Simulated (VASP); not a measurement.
# CdTe (zincblende type) (F-43m) in VASP: a series of runs

CdTe (zincblende type) is run at these levels: r2SCAN; tasks: single point.

All numbers are computed with VASP 6.6.1; they aren't measurements. Logs are shortened: lines on timing, memory, paths and dates and some standing lists are left out, and cuts for length are marked.

### 1 The cell of the first run

Symmetry: F-43m, No. 216, cubic system. Conventional cell: a = 6.421 Å, b = 6.421 Å, c = 6.421 Å, α = 90.00°, β = 90.00°, γ = 90.00°. Within 3.7 Å of Cd (site symmetry -43m) lie 4 Te at 2.78 Å. Te (site symmetry -43m) has 4 Cd at 2.78 Å within 3.7 Å.

### 2 Single point, r2SCAN (33.10 Å³/atom)

File POSCAR:

```
CdTe
1.0
    0.0000000000      3.2107237299      3.2107237299
    3.2107237299      0.0000000000      3.2107237299
    3.2107237299      3.2107237299      0.0000000000
Cd Te
1 1
Direct
    0.0000000000      0.0000000000      0.0000000000
    0.2500000000      0.2500000000      0.2500000000
```

File INCAR.step1:

```
SYSTEM = CdTe
PREC = Accurate
ENCUT = 550
ISMEAR = -1
SIGMA = 0.1
LREAL = .False.
LASPH = .True.
NELM = 120
NBANDS = 16
GGA = PE
ALGO = Normal
EDIFF = 1E-5
LWAVE = .True.
LCHARG = .False.
GGA_COMPAT = .False.
```

File INCAR.step2:

```
SYSTEM = CdTe
PREC = Accurate
ENCUT = 550
EDIFF = 1E-6
ISMEAR = -1
SIGMA = 0.1
LREAL = .False.
LASPH = .True.
NELM = 120
ALGO = Normal
ISIF = 2
LWAVE = .False.
LCHARG = .True.
METAGGA = R2SCAN
LMIXTAU = .True.
LELF = .True.
LVHAR = .True.
NBANDS = 16
ISTART = 1
GGA_COMPAT = .False.
```

File KPOINTS:

```
Automatic mesh
0
Gamma
  11 11 11
  0 0 0
```

Potentials or basis: VASP PAW PBE potentials, release 64 (Cd, Te).

Started as:

```console
$ cat potpaw_PBE.64/Cd/POTCAR potpaw_PBE.64/Te/POTCAR > POTCAR
$ cp INCAR.step1 INCAR
$ mpirun -np 1 vasp_std > vasp.out
$ cp INCAR.step2 INCAR
$ mpirun -np 1 vasp_std > vasp.out
```

OUTCAR:

```text
SYSTEM = CdTe
   PREC = Accurate
   ENCUT = 550
   EDIFF = 1E-6
   ISMEAR = -1
   LREAL = .False.
   LASPH = .True.
   NELM = 120
   ISIF = 2
   METAGGA = R2SCAN
   ISTART = 1

 ion  position               nearest neighbor table
   1  0.000  0.000  0.000-   2 2.78   2 2.78   2 2.78   2 2.78
   2  0.250  0.250  0.250-   1 2.78   1 2.78   1 2.78   1 2.78

  LATTYP: Found a face centered cubic cell.
 ALAT       =     6.4214474598

  Lattice vectors:

 A1 = (   0.0000000000,   3.2107237299,   3.2107237299)
 A2 = (   3.2107237299,   0.0000000000,   3.2107237299)
 A3 = (   3.2107237299,   3.2107237299,   0.0000000000)

Analysis of symmetry for initial positions (statically):
=====================================================================
 Subroutine PRICEL returns:
 Original cell was already a primitive cell.

 Routine SETGRP: Setting up the symmetry group for a
 face centered cubic supercell.

 Subroutine GETGRP returns: Found 24 space group operations
 (whereof 24 operations were pure point group operations)
 out of a pool of 48 trial point group operations.

The static configuration has the point symmetry T_d .

Analysis of symmetry for dynamics (positions and initial velocities):
=====================================================================
 Subroutine PRICEL returns:
 Original cell was already a primitive cell.

 Routine SETGRP: Setting up the symmetry group for a
 face centered cubic supercell.

 Subroutine GETGRP returns: Found 24 space group operations
 (whereof 24 operations were pure point group operations)
 out of a pool of 48 trial point group operations.

The dynamic configuration has the point symmetry T_d .

 Subroutine INISYM returns: Found 24 space group operations
 (whereof 24 operations are pure point group operations),
 and found     1 'primitive' translations

----------------------------------------------------------------------------------------

                                     Primitive cell

  volume of cell :      66.1971

  direct lattice vectors                    reciprocal lattice vectors
     0.000000000  3.210723730  3.210723730    -0.155728129  0.155728129  0.155728129
     3.210723730  0.000000000  3.210723730     0.155728129 -0.155728129  0.155728129
     3.210723730  3.210723730  0.000000000     0.155728129  0.155728129 -0.155728129

  length of vectors
     4.540649044  4.540649044  4.540649044     0.269729032  0.269729032  0.269729032

  position of ions in fractional coordinates (direct lattice)
     0.000000000  0.000000000  0.000000000
     0.250000000  0.250000000  0.250000000

  ion indices of the primitive-cell ions
   primitive index   ion index
                 1           1
                 2           2

----------------------------------------------------------------------------------------

 KPOINTS: Automatic mesh

Automatic generation of k-mesh.
 Grid dimensions read from file:
 generate k-points for:   11   11   11

 Generating k-lattice:

  Cartesian coordinates                     Fractional coordinates (reciprocal lattice)
    -0.014157103  0.014157103  0.014157103     0.090909091  0.000000000  0.000000000
     0.014157103 -0.014157103  0.014157103     0.000000000  0.090909091  0.000000000
     0.014157103  0.014157103 -0.014157103     0.000000000  0.000000000  0.090909091

  Length of vectors
     0.024520821  0.024520821  0.024520821

  Shift w.r.t. Gamma in fractional coordinates (k-lattice)
     0.000000000  0.000000000  0.000000000

 Subroutine IBZKPT returns following result:
 ===========================================

 Found     56 irreducible k-points:

 Following reciprocal coordinates:
            Coordinates               Weight
  0.000000  0.000000  0.000000      1.000000
  0.090909  0.000000  0.000000      8.000000
  0.181818  0.000000  0.000000      8.000000
  0.272727  0.000000  0.000000      8.000000
  0.363636  0.000000  0.000000      8.000000
  0.454545  0.000000  0.000000      8.000000
[... 16 lines left out ...]
 -0.272727  0.181818  0.000000     24.000000
 -0.181818  0.181818  0.000000     12.000000
 [... further k-points ...]
   k-points           NKPTS =     56   k-points in BZ     NKDIM =     56   number of bands    NBANDS=     16
   number of dos      NEDOS =    301   number of ions     NIONS =      2
   total plane-waves  NPLWV =  46656
   dimension x,y,z NGX =    36 NGY =   36 NGZ =   36
   dimension x,y,z NGXF=    72 NGYF=   72 NGZF=   72
   ions per type =               1   1
   NGX,Y,Z   is equivalent  to a cutoff of  13.18, 13.18, 13.18 a.u.
   NGXF,Y,Z  is equivalent  to a cutoff of  26.36, 26.36, 26.36 a.u.
 SYSTEM =  CdTe
   PREC   = accura    normal or accurate (medium, high low for compatibility)
   ISTART =      1    job   : 0-new  1-cont  2-samecut
   ICHARG =      0    charge: 1-file 2-atom 10-const
   ISPIN  =      1    spin polarized calculation?
   LNONCOLLINEAR =      F non collinear calculations
   LSORBIT =      F    spin-orbit coupling
   LASPH  =      T    aspherical Exc in radial PAW
   ENCUT  =  550.0 eV  40.42 Ry    6.36 a.u.   8.68  8.68  8.68*2*pi/ulx,y,z
   NELM   =    120;   NELMIN=  2; NELMDL=  0     # of ELM steps
   EDIFF  = 0.1E-05   stopping-criterion for ELM
   LREAL  =      F    real-space projection
   EDIFFG = 0.1E-04   stopping-criterion for IOM
   NSW    =      0    number of steps for IOM
   IBRION =     -1    ionic relax: 0-MD 1-quasi-New 2-CG
   NFREE  =      0    steps in history (QN), initial steepest desc. (CG)
   ISIF   =      2    stress and relaxation
   ISYM   =      2    0-nonsym 1-usesym 2-fastsym
   POTIM  = 0.5000    time-step for ionic-motion
   TEBEG  =    0.0;   TEEND  =   0.0 temperature during run
   PSTRESS=    0.0 pullay stress
   NELECT =      18.0000    total number of electrons
   NUPDOWN=      -1.0000    fix difference up-down
   EMIN   =  10.00;   EMAX   =-10.00  energy-range for DOS
   EFERMI =   0.00;   METHOD = LEGACY
   ISMEAR =    -1;   SIGMA  =   0.10  broadening in eV -4-tet -1-fermi 0-gaus
   EFERMI_NEDOS =   21; number of points for ismear=-14 and -15
   IALGO  =     38    algorithm
   IMIX   =      4    mixing-type and parameters
     AMIX     =   0.40;   BMIX     =  1.00
     AMIX_MAG =   1.60;   BMIX_MAG =  1.00
  volume/ion in A,a.u.               =      33.10       223.36
  Fermi-wavevector in a.u.,A,eV,Ry     =   1.060603  2.004248 15.304896  1.124878
  Thomas-Fermi vector in A             =   2.195990
   LORBIT       =      0    0 simple, 1 ext, 2 COOP (PROOUT), +10 PAW based schemes
   METAGGA = R2SCAN    functional components
   LHFCALC =     F    Hartree Fock is set to
   AEXX    =    0.0000 exact exchange contribution
   IVDW    =     0    specifies the selected vdW correction
   LEPSILON=     F    determine dielectric tensor
   LRPA    =     F    only Hartree local field effects (RPA)
 non-spin polarized calculation
  energy-cutoff  :      550.00
  volume of cell :       66.20
 maximum number of plane-waves:      1960
   NGX = 17   NGY = 17   NGZ = 17

 number of electron      17.9999994 magnetization

 Free energy of the ion-electron system (eV)
  ---------------------------------------------------
  ext. energy  EPLUGINS =         0.00000000
  ---------------------------------------------------
  free energy    TOTEN  =       -46.60546347 eV

  energy without entropy =      -46.60545082  energy(sigma->0) =      -46.60545715

 E-fermi :   3.1899     XC(G=0):  -9.2346

 val. band max:        2.3599672127   @ k =   0.0000   0.0000   0.0000
 cond. band min:       3.7253899041   @ k =   0.0000   0.0000   0.0000
 fundamental gap:      1.3654226915
 Fermi energy:         3.1899286591

 k-point     1 :       0.0000    0.0000    0.0000
  band No.  band energies     occupation
      1      -9.3395      2.00000
      2      -6.3002      2.00000
      3      -6.3002      2.00000
      4      -6.3002      2.00000
      5      -5.9920      2.00000
      6      -5.9920      2.00000
[... 8 lines left out ...]
     15      12.2378      0.00000
     16      12.2378      0.00000

 k-point     2 :       0.0909    0.0000    0.0000
  band No.  band energies     occupation
      1      -9.3047      2.00000
      2      -6.2932      2.00000
      3      -6.2932      2.00000
      4      -6.2738      2.00000
      5      -5.9926      2.00000
      6      -5.9926      2.00000
[... 8 lines left out ...]
     15      11.6947      0.00000
     16      11.6947      0.00000

 k-point     3 :       0.1818    0.0000    0.0000
  band No.  band energies     occupation
      1      -9.2107      2.00000
      2      -6.2752      2.00000
      3      -6.2752      2.00000
      4      -6.1877      2.00000
      5      -5.9933      2.00000
      6      -5.9933      2.00000
[... 8 lines left out ...]
     15      11.2586      0.00000
     16      11.3416      0.00000

 k-point     4 :       0.2727    0.0000    0.0000
  band No.  band energies     occupation
      1      -9.0878      2.00000
      2      -6.2535      2.00000
      3      -6.2535      2.00000
      4      -6.0298      2.00000
      5      -5.9917      2.00000
      6      -5.9917      2.00000
[... 8 lines left out ...]
     15      11.3666      0.00000
     16      11.3666      0.00000
[... 324 lines left out ...]
 k-point    22 :      -0.3636    0.1818    0.0000
  band No.  band energies     occupation
      1      -8.8747      2.00000
      2      -6.2054      2.00000
      3      -6.2024      2.00000
      4      -5.9979      2.00000
      5      -5.9925      2.00000
      6      -5.5847      2.00000
[... 8 lines left out ...]
     15      11.9500      0.00000
     16      13.0832      0.00000

 k-point    23 :      -0.2727    0.1818    0.0000
  band No.  band energies     occupation
      1      -8.9461      2.00000
      2      -6.2220      2.00000
      3      -6.2131      2.00000
      4      -6.0011      2.00000
      5      -5.9992      2.00000
      6      -5.7773      2.00000
[... 8 lines left out ...]
     15      12.5505      0.00000
     16      13.8053      0.00000

 k-point    24 :      -0.1818    0.1818    0.0000
  band No.  band energies     occupation
      1      -9.0475      2.00000
      2      -6.2463      2.00000
      3      -6.2295      2.00000
      4      -6.0292      2.00000
      5      -6.0033      2.00000
      6      -5.9443      2.00000
[... 8 lines left out ...]
     15      12.2577      0.00000
     16      13.0080      0.00000

 [... further k-points ...]

------------------------ aborting loop because EDIFF is reached ----------------------------------------

  FORCE on cell =-STRESS in cart. coord.  units (eV):
  Direction    XX          YY          ZZ          XY          YZ          ZX
  --------------------------------------------------------------------------------------
  -------------------------------------------------------------------------------------
  Total        1.2648659      1.2648659      1.2648659      0.0000000     -0.0000000      0.0000000
  in kB       30.6137305     30.6137305     30.6137305      0.0000000     -0.0000000      0.0000000
  external PRESSURE =      30.6137305 kB  Pullay stress =       0.0000000 kB

 VOLUME and BASIS-vectors are now :
 -----------------------------------------------------------------------------
  energy-cutoff  :      550.00
  volume of cell :       66.20
      direct lattice vectors                 reciprocal lattice vectors
     0.000000000  3.210723730  3.210723730    -0.155728129  0.155728129  0.155728129
     3.210723730  0.000000000  3.210723730     0.155728129 -0.155728129  0.155728129
     3.210723730  3.210723730  0.000000000     0.155728129  0.155728129 -0.155728129

 POSITION                                       TOTAL-FORCE (eV/Angst)
 -----------------------------------------------------------------------------------
      0.00000      0.00000      0.00000         0.000000      0.000000      0.000000
      1.60536      1.60536      1.60536        -0.000000     -0.000000     -0.000000
 -----------------------------------------------------------------------------------
    total drift:                                0.000000      0.000000      0.000000

  FREE ENERGIE OF THE ION-ELECTRON SYSTEM (eV)
  ---------------------------------------------------
  free  energy   TOTEN  =       -46.6054634707 eV

  energy  without entropy=      -46.6054508232  energy(sigma->0) =      -46.60545715
```

It took 3.8 min on 1 thread of Intel Xeon 8481C, shared host; peak memory 0.26 GiB.

What came out:

```yaml
Free_energy: -46.6055 eV
Pressure: 3.1 GPa
Band_gap_on_the_k_mesh: 1.37 eV
```

Levels at points of the mesh, in eV from the valence-band top:
| k point | band 6 | band 7 | band 8 | band 9 | band 10 | band 11 | band 12 | band 13 |
| --- | --- | --- | --- | --- | --- | --- | --- | --- |
| (0.00, 0.00, 0.00) | -8.35 | 0.00 | 0.00 | 0.00 | 1.37 | 5.01 | 5.01 | 5.01 |

Caveat: the cell stands under pressure; the PAW data sets were made with another functional, which shifts forces and pressure a little; spin-orbit coupling is left out, which moves the levels of the heavy elements.

### 3 Single point, r2SCAN (25.35 Å³/atom)

This run uses another cell than the first one, of 25.35 Å³/atom.

File POSCAR:

```
CdTe
1.0
    0.0000000000      2.9376799926      2.9376799926
    2.9376799926      0.0000000000      2.9376799926
    2.9376799926      2.9376799926      0.0000000000
Cd Te
1 1
Direct
    0.0000000000      0.0000000000      0.0000000000
    0.2500000000      0.2500000000      0.2500000000
```

File INCAR.step1:

```
SYSTEM = CdTe
ALGO     = Normal         ! electronic algorithm
EDIFF    = 1E-5           ! SCF threshold, eV
ENCUT    = 550            ! plane-wave cutoff, eV
GGA      = PE             ! functional
GGA_COMPAT= .False.      
ISMEAR   = -1             ! smearing method
LASPH    = .True.         ! aspherical terms in the spheres
LCHARG   = .False.        ! write CHGCAR
LREAL    = .False.        ! projectors in reciprocal space
LWAVE    = .True.         ! write WAVECAR
NBANDS   = 16             ! bands
NELM     = 120            ! most SCF steps
PREC     = Accurate       ! precision mode
SIGMA    = 0.1            ! smearing width, eV
```

File INCAR.step2:

```
SYSTEM = CdTe
ALGO     = Normal         ! electronic algorithm
EDIFF    = 1E-6           ! SCF threshold, eV
ENCUT    = 550            ! plane-wave cutoff, eV
GGA_COMPAT= .False.      
ISIF     = 2              ! what is computed and relaxed
ISMEAR   = -1             ! smearing method
ISTART   = 1            
LASPH    = .True.         ! aspherical terms in the spheres
LCHARG   = .False.        ! write CHGCAR
LMIXTAU  = .True.       
LREAL    = .False.        ! projectors in reciprocal space
LWAVE    = .False.        ! write WAVECAR
METAGGA  = R2SCAN         ! meta-GGA
NBANDS   = 16             ! bands
NELM     = 120            ! most SCF steps
PREC     = Accurate       ! precision mode
SIGMA    = 0.1            ! smearing width, eV
```

File KPOINTS:

```
k-points
0
Gamma
  11 11 11
  0 0 0
```

Potentials or basis: VASP PAW PBE potentials, release 64 (Cd, Te).

Started as:

```console
$ cat potpaw_PBE.64/Cd/POTCAR potpaw_PBE.64/Te/POTCAR > POTCAR
$ cp INCAR.step1 INCAR
$ mpirun -np 1 vasp_std > vasp.out
$ cp INCAR.step2 INCAR
$ mpirun -np 1 vasp_std > vasp.out
```

OUTCAR:

```text
SYSTEM = CdTe
   EDIFF = 1E-6
   ENCUT = 550
   ISIF = 2
   ISMEAR = -1
   ISTART = 1
   LASPH = .True.
   LREAL = .False.
   METAGGA = R2SCAN
   NELM = 120
   PREC = Accurate

 ion  position               nearest neighbor table
   1  0.000  0.000  0.000-   2 2.54   2 2.54   2 2.54   2 2.54
   2  0.250  0.250  0.250-   1 2.54   1 2.54   1 2.54   1 2.54

  LATTYP: Found a face centered cubic cell.
 ALAT       =     5.8753599852

  Lattice vectors:

 A1 = (   0.0000000000,   2.9376799926,   2.9376799926)
[... 642 lines left out ...]

  FORCE on cell =-STRESS in cart. coord.  units (eV):
  Direction    XX          YY          ZZ          XY          YZ          ZX
  --------------------------------------------------------------------------------------
  -------------------------------------------------------------------------------------
  Total        9.1730513      9.1730513      9.1730513      0.0000000      0.0000000     -0.0000000
  in kB      289.8551046    289.8551046    289.8551046      0.0000000      0.0000000     -0.0000000
  external PRESSURE =     289.8551046 kB  Pullay stress =       0.0000000 kB

 VOLUME and BASIS-vectors are now :
 -----------------------------------------------------------------------------
  energy-cutoff  :      550.00
  volume of cell :       50.70
      direct lattice vectors                 reciprocal lattice vectors
     0.000000000  2.937679993  2.937679993    -0.170202337  0.170202337  0.170202337
     2.937679993  0.000000000  2.937679993     0.170202337 -0.170202337  0.170202337
     2.937679993  2.937679993  0.000000000     0.170202337  0.170202337 -0.170202337

 POSITION                                       TOTAL-FORCE (eV/Angst)
 -----------------------------------------------------------------------------------
      0.00000      0.00000      0.00000         0.000000      0.000000      0.000000
      1.46884      1.46884      1.46884        -0.000000     -0.000000     -0.000000
 -----------------------------------------------------------------------------------
    total drift:                                0.000000      0.000000      0.000000

  FREE ENERGIE OF THE ION-ELECTRON SYSTEM (eV)
  ---------------------------------------------------
  free  energy   TOTEN  =       -45.3233422196 eV

  energy  without entropy=      -45.3233409482  energy(sigma->0) =      -45.32334158
```

OSZICAR.step1:

```text
N       E                     dE             d eps       ncg     rms          rms(c)
DAV:   1     0.110675535894E+03    0.11068E+03   -0.90022E+03  1808   0.107E+03
DAV:   2    -0.231541467811E+00   -0.11091E+03   -0.10555E+03  2152   0.253E+02
DAV:   3    -0.359977021664E+01   -0.33682E+01   -0.33638E+01  2216   0.463E+01
DAV:   4    -0.362604748255E+01   -0.26277E-01   -0.26276E-01  2568   0.375E+00
DAV:   5    -0.362628176774E+01   -0.23429E-03   -0.23428E-03  2280   0.259E-01    0.108E+01
DAV:   6    -0.338748922887E+01    0.23879E+00   -0.39784E-01  2288   0.973E+00    0.789E+00
DAV:   7    -0.336364999897E+01    0.23839E-01   -0.16857E-01  2152   0.298E+00    0.212E+00
DAV:   8    -0.336327507001E+01    0.37493E-03   -0.18969E-02  2048   0.179E+00    0.720E-01
DAV:   9    -0.336333302323E+01   -0.57953E-04   -0.14565E-03  2176   0.379E-01    0.207E-01
DAV:  10    -0.336338998725E+01   -0.56964E-04   -0.12326E-04  2280   0.961E-02    0.628E-02
DAV:  11    -0.336340617606E+01   -0.16189E-04   -0.35756E-05  2048   0.548E-02    0.129E-02
DAV:  12    -0.336340839691E+01   -0.22209E-05   -0.43275E-06  1520   0.235E-02
   1 F= -.33634084E+01 E0= -.33634057E+01  d E =-.531076E-05
```

Run time: 94 s. Hardware: 1 thread of Intel Xeon 8481C, shared host; peak memory 0.22 GiB.

Results:

| Quantity | Value |
| --- | --- |
| Free energy | -45.3233 eV |
| Pressure | 29.0 GPa |
| Band gap on the k mesh | 2.07 eV (least direct gap 2.25 eV) |

Caveat: the cell stands under pressure; the PAW data sets were made with another functional, which shifts forces and pressure a little; spin-orbit coupling is left out, which moves the levels of the heavy elements; an odd mesh through Γ misses points on the zone boundary, where band edges can lie.
